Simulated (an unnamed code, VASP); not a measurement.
# One calculation of AlN, two programs

```
Al N
1.0
     3.22115    0.00000    0.00000
    -1.61058    2.78960    0.00000
     0.00000    0.00000    4.03221
Al N
2 2
Direct
  0.33333 0.66667 0.76641
  0.66667 0.33333 0.26641
  0.33333 0.66667 0.21840
  0.66667 0.33333 0.71840
```

Change from the starting cell: mode 4 frozen in at -0.130 Å, equal normal strain along x, y and z -0.0167.

Alike in both runs: task single point; functional LDA; k mesh 9 × 9 × 6; occupations gaussian, width 0.05 eV; no spin polarisation.

```csv
,VASP,unnamed code
version,VASP 6.6.1,unnamed code
potentials or method,"VASP PAW LDA potentials, release 64 (Al, N), cutoff 520 eV","scalar-relativistic, plane waves, PAW"
valence electrons in the cell,16,16
```

```csv
,VASP,unnamed code,unnamed code less VASP
gap on the k mesh at the Fermi level (eV),4.16,4.15,-0.008
least direct gap on the mesh (eV),4.16,4.15,-0.008
pressure (GPa),18.4,17.4,-0.93
"traceless stress, the component that is largest in VASP (GPa)",15.00,14.84,-0.162
rms of the force components (eV/Å),0.778,0.753,-0.0247
```

LDA's correlation is that of Perdew and Zunger in VASP and of Perdew and Wang (1992) in the unnamed code. Atom by atom the forces differ by 0.025 eV/Å (rms over components).

Run times:

|  | VASP | unnamed code |
| --- | --- | --- |
| wall time | not given | 0.92 s |
| run on | 1 core | 1 thread |
| processor | Intel Xeon 6975P-C (Granite Rapids) | AMD EPYC 9R45 (Zen 5) |
| launch command | `mpirun -np 1 vasp_std > vasp.out` | `dft run input.yaml --threads 1 --pin off --max-ram 2048MiB --backend cpu --events-out ev --progress --plain --runs-dir out` |

Each run was timed once on a host shared with other jobs, which can slow it. A run may also have computed things that aren't shown. The unnamed code was a development build.
